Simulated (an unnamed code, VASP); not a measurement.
# Two plane-wave programs on MgO

The input POSCAR:

```
MgO
1.0
    2.6233491285      0.0000000000      0.0000000000
    0.0000000000      2.6233491285      0.0000000000
    0.0000000000      0.0000000000      2.6745044365
Mg O
1 1
Direct
    0.0000000000      0.0000000000      0.0000000000
    0.5000000000      0.5000000000      0.5000000000
```

INCAR.step1

```
  ALGO = Normal
  EDIFF = 1E-5
  ENCUT = 520
  GGA = PE
  ISIF = 2
  ISMEAR = 0
  LASPH = T
  LREAL = F
  LWAVE = T
  NBANDS = 11
  NELM = 60
  PREC = Accurate
  SIGMA = 0.01
```

INCAR.step2

```
  ALGO = Normal
  EDIFF = 1E-6
  ENCUT = 520
  GGA = PE
  HFSCREEN = 0.2079
  ISIF = 2
  ISMEAR = 0
  ISTART = 1
  LASPH = T
  LCHARG = T
  LELF = T
  LHFCALC = T
  LREAL = F
  LVHAR = T
  LWAVE = F
  NBANDS = 11
  NELM = 60
  PREC = Accurate
  PRECFOCK = Normal
  SIGMA = 0.01
```

The input KPOINTS:

```
k-points
0
Gamma
  6 6 6
```

Input for the unnamed code:

```yaml
crystal:
  lattice:
    - [2.6233491285, 0.0, 0.0]
    - [0.0, 2.6233491285, 0.0]
    - [0.0, 0.0, 2.6745044365]
  atoms:
    - { symbol: Mg, position: [0.0, 0.0, 0.0] }
    - { symbol: O, position: [0.5, 0.5, 0.5] }
kpoints:
  mp_grid: { grid: [6, 6, 6] }
  band_path:
    path:
      - [0.0, 0.0, 0.0]
      - [0.0, 0.5, 0.0]
      - [0.5, 0.5, 0.0]
      - [0.5, 0.5, 0.5]
      - [0.0, 0.5, 0.5]
    npoints: 1
hamiltonian:
  xc: hse06
scf:
  occupations: { method: fixed }
  n_extra_bands: 4
output:
  forces: true
  stress: true
  eigenvalues: true
  write_density: true
  write_potential: true
  elf: true
  volumetric_format: npy
```

Change from the starting cell: uniaxial_z strain +1.9%.

Alike in both runs: task single point; functional HSE06; k mesh 6 × 6 × 6; no spin polarisation.

|  | VASP | unnamed code |
| --- | --- | --- |
| version | VASP 6.6.1 | unnamed code |
| potentials or method | VASP PAW PBE potentials, release 64 (Mg, O) | plane waves, PAW |
| plane-wave cutoff (eV) | 520 | 420 |
| occupations | gaussian, width 0.01 eV | fixed |
| valence electrons in the cell | 8 | 16 |

```csv
,VASP,unnamed code,unnamed code less VASP
gap on the k mesh at the Fermi level (eV),3.86,3.92,+0.060
pressure (GPa),-4.0,-3.6,+0.44
"traceless stress, the component that is largest in VASP (GPa)",-8.64,-8.62,+0.018
```

VASP's potentials hold 8 valence electrons a cell and the unnamed code's 16, so a difference there can come from the potentials and not from the codes. The unnamed code's warnings: stress exchange threshold loose, stress scf threshold loose.

Time and hardware:

- unnamed code: 7.2 s of wall time on 4 threads of an Arm Neoverse V1, started by `dft run input.yaml --threads 4 --pin off --max-ram 3686MiB --backend cpu --events-out ev --progress --plain --runs-dir out`.

Each run was timed once on a host shared with other jobs, which can slow it. A time includes anything else that the run computed. The unnamed code was a development build. These times show the scale of the cost.
